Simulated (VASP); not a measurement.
Here is a VASP 6.6.1 calculation.

The input INCAR:

```
ALGO = Normal
EDIFF = 1E-7
EDIFFG = -0.02
ENCUT = 500
GGA = PS
GGA_COMPAT = False
IBRION = 2
ISIF = 3
ISMEAR = -1
LASPH = True
LCHARG = False
LREAL = False
LWAVE = False
NELM = 120
NELMIN = 4
NSW = 80
PREC = Accurate
PSTRESS = 100.0
SIGMA = 0.05
```

KPOINTS

```
k-points
0
Gamma
  8 8 8
```

The input POSCAR:

```
GaGe
1.0
    0.0000000000      2.8978440000      2.8978440000
    2.8978440000      0.0000000000      2.8978440000
    2.8978440000      2.8978440000      0.0000000000
Ge Ga
1 1
Direct
    0.0000000000      0.0000000000      0.0000000000
    0.2500000000      0.2500000000      0.2500000000
```

Potentials or basis: VASP PAW PBE potentials, release 64 (Ge_d, Ga_d).

Run with:

```bash
$ cat potpaw_PBE.64/Ge_d/POTCAR potpaw_PBE.64/Ga_d/POTCAR > POTCAR
$ mpirun -np 1 vasp_std > vasp.out
```

Predict the relaxed cell.

a = 3.855 Å, b = 3.855 Å, c = 3.855 Å, α = 60.00°, β = 60.00°, γ = 60.00°.

What does it give for the space group after relaxing (to 0.1 Å)?

F-43m (No. 216).

Final structure:
```
CELL_PARAMETERS angstrom
0.00000 2.72579 2.72579
2.72579 0.00000 2.72579
2.72579 2.72579 0.00000
ATOMIC_POSITIONS crystal
Ge 0.00000 0.00000 0.00000
Ga 0.25000 0.25000 0.25000
```

Caveat: an odd number of electrons without spin polarisation forces a metal; a magnetic or distorted state may lie lower.

The PBEsol cell relaxation behind this (2 atoms in its input) took 61 s of wall time on one MPI rank of Intel Xeon (Emerald Rapids). The host was shared with other jobs.
